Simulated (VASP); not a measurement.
Set up this calculation in VASP 6.6.1, as the native input.

```yaml
Task: single point
Functional: PBE
Potentials_or_basis: VASP PAW PBE potentials, release 64 (Si, S)
Cutoff: 500 eV
k_mesh: 4 × 4 × 4
Occupations: gaussian, width 0.02 eV
Spin: no spin polarisation
Dipole_correction: no
Further_INCAR_settings: ALGO = Normal; EDIFF = 1e-06; NBANDS = 44
```

The structure of SiS2 lies in POSCAR:

```
SiS2
1.0
    5.6597816378      0.0000000000      0.0000000000
    0.0000000000      5.6597816378      0.0000000000
    0.0000000000      0.0000000000      8.6894637864
Si S
4 8
Direct
    0.0000000000      0.0000000000      0.0000000000
    0.5000000000      0.5000000000      0.5000000000
    0.0000000000      0.5000000000      0.2500000000
    0.5000000000      0.0000000000      0.7500000000
    0.2134594290      0.2500000000      0.1250000000
    0.7134594290      0.7500000000      0.6250000000
    0.2500000000      0.7134594290      0.3750000000
    0.7500000000      0.2134594290      0.8750000000
    0.7500000000      0.2865405710      0.3750000000
    0.2500000000      0.7865405710      0.8750000000
    0.7865405710      0.7500000000      0.1250000000
    0.2865405710      0.2500000000      0.6250000000
```

These files were run (other wordings do the same):

INCAR

```
PREC     = Accurate       # precision mode
ENCUT    = 500            # plane-wave cutoff, eV
EDIFF    = 1E-6           # SCF threshold, eV
ISMEAR   = 0              # smearing method
SIGMA    = 0.02           # smearing width, eV
LREAL    = False          # projectors in reciprocal space
LASPH    = True           # aspherical terms in the spheres
NELM     = 120            # most SCF steps
ALGO     = Normal         # electronic algorithm
ISIF     = 2              # what is computed and relaxed
LWAVE    = False          # write WAVECAR
LCHARG   = False          # write CHGCAR
GGA      = PE             # functional
NBANDS   = 44             # bands
GGA_COMPAT= False
```

KPOINTS

```
Automatic mesh
0
Gamma
  4 4 4
```

Potentials or basis: VASP PAW PBE potentials, release 64 (Si, S).

Launch:

```sh
$ cat potpaw_PBE.64/Si/POTCAR potpaw_PBE.64/S/POTCAR > POTCAR
$ mpirun -np 1 vasp_std > vasp.out
```

Results of the run:

```json
{
 "Pressure": "-0.2 GPa",
 "Largest force": "0.032 eV/Å",
 "Band gap on the k mesh": "3.32 eV"
}
```

Wall time 5.4 min on 1 thread of Oxide Virtual Turin-like Processor (shared host), peak memory 0.36 GiB.
